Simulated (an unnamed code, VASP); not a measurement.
# LiBr: VASP beside the unnamed code

Contents of INCAR:

```
PREC = Accurate ; ENCUT = 750
EDIFF = 1E-6 ; ISMEAR = 0
SIGMA = 0.01 ; LREAL = False
LASPH = True ; NELM = 120
ALGO = Normal ; ISIF = 2
LWAVE = False ; LCHARG = True
GGA = CA ; LELF = True
LVHAR = True ; NBANDS = 12
GGA_COMPAT = False
```

Contents of KPOINTS:

```
Automatic mesh
0
Gamma
  8 8 8
```

Contents of POSCAR:

```
LiBr
1.0
    0.0000000000      2.7395485848      2.7395485848
    2.7395485848      0.0000000000      2.7395485848
    2.7395485848      2.7395485848      0.0000000000
Li Br
1 1
Direct
    0.0000000000      0.0000000000      0.0000000000
    0.5000000000      0.5000000000      0.5000000000
```

Input for the unnamed code:

```yaml
crystal:
  lattice:
    - [0.0, 2.7395485848, 2.7395485848]
    - [2.7395485848, 0.0, 2.7395485848]
    - [2.7395485848, 2.7395485848, 0.0]
  atoms:
    - { symbol: Li, position: [0.0, 0.0, 0.0] }
    - { symbol: Br, position: [0.5, 0.5, 0.5] }
kpoints:
  mp_grid: { grid: [8, 8, 8] }
  band_path:
    path:
      - [0.0, 0.0, 0.0]
      - [0.5, 0.0, 0.5]
      - [0.625, 0.25, 0.625]
      - [0.375, 0.375, 0.75]
      - [0.5, 0.5, 0.5]
      - [0.5, 0.25, 0.75]
      - [-0.083333, 0.0, 0.083333]
    npoints: 1
hamiltonian:
  xc: lda
scf:
  occupations: { method: fixed }
  n_extra_bands: 4
output:
  forces: true
  stress: true
  eigenvalues: true
```

Alike in both runs: task single point; functional LDA; k mesh 8 × 8 × 8; no spin polarisation.

```csv
,VASP,unnamed code
version,VASP 6.6.1,unnamed code
potentials or method,"VASP PAW LDA potentials, release 64 (Li_sv, Br)","plane waves, PAW"
plane-wave cutoff (eV),750,420
occupations,"gaussian, width 0.01 eV",fixed
valence electrons in the cell,10,10
```

VASP gave:

- gap on the k mesh at the Fermi level (eV): 4.71
- pressure (GPa): -2.6

Estimate the unnamed code's values.

gap on the k mesh at the Fermi level (eV): 4.70; pressure (GPa): -2.5.

LDA's correlation is that of Perdew and Zunger in VASP and of Perdew and Wang (1992) in the unnamed code.

Run times:

- unnamed code: 0.68 s of wall time on 2 threads (processor not recorded), started by `dft run input.yaml --threads 2 --pin off --max-ram 2211MiB --backend cpu --events-out ev --progress --plain --runs-dir out`.

Each run was timed once on a shared host, so it is rough. A time includes anything else that the run computed. The unnamed code was a development build.
